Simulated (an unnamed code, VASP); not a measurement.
## One calculation of In2Ga3As3, two programs

```
CELL_PARAMETERS angstrom
4.08000 0.00000 0.00000
0.00000 4.08000 0.00000
0.00000 0.00000 10.60000
ATOMIC_POSITIONS crystal
In 0.50000 0.00000 0.87500
In 0.00000 0.50000 0.12500
Ga 0.00000 0.50000 0.62500
Ga 0.50000 0.00000 0.37500
Ga 0.00000 0.00000 0.50000
As 0.50000 0.50000 0.75000
As 0.50000 0.50000 0.25000
As 0.00000 0.00000 0.00000
```

Alike in both runs: task relaxation of cell and atoms; functional PBE; k mesh 4 × 4 × 2; occupations gaussian, width 0.2 eV; no spin polarisation.

```csv
,VASP,unnamed code
version,VASP 6.6.1,unnamed code
potentials or method,"VASP PAW PBE potentials, release 64 (In_d, Ga_d, As)","scalar-relativistic, plane waves, PAW"
plane-wave cutoff (eV),600,420
valence electrons in the cell,80,110
```

|  | VASP | unnamed code | unnamed code less VASP |
| --- | --- | --- | --- |
| gap on the k mesh at the Fermi level, each at its own relaxed structure (eV) | none | none | - |
| relaxed volume (Å³/atom) | 27.28 | 27.00 | -0.277 |
| relaxed length of the cell vector where the two differ most in proportion (Å) | 12.144 | 12.003 | -0.1414 |

A gap of «none» marks a metal or a gap that the smearing closes. VASP's potentials hold 80 valence electrons a cell and the unnamed code's 110, so a difference there can come from the potentials and not from the codes.

The k mesh is coarse, so the values compare programs but aren't converged. Noted on VASP's run: the volume moved by over 15 %.

How long it took:

- unnamed code: 37 s of wall time on 1 thread of an Intel Xeon 6975P-C (Granite Rapids), started by `dft run input.yaml --threads 1 --pin off --max-ram 2560MiB --backend cpu --events-out ev --progress --plain --runs-dir out`.

Each time is that of a single run on a shared host, so it is rough. The unnamed code's time covers its whole relaxation, of 5 steps. The unnamed code was a development build.
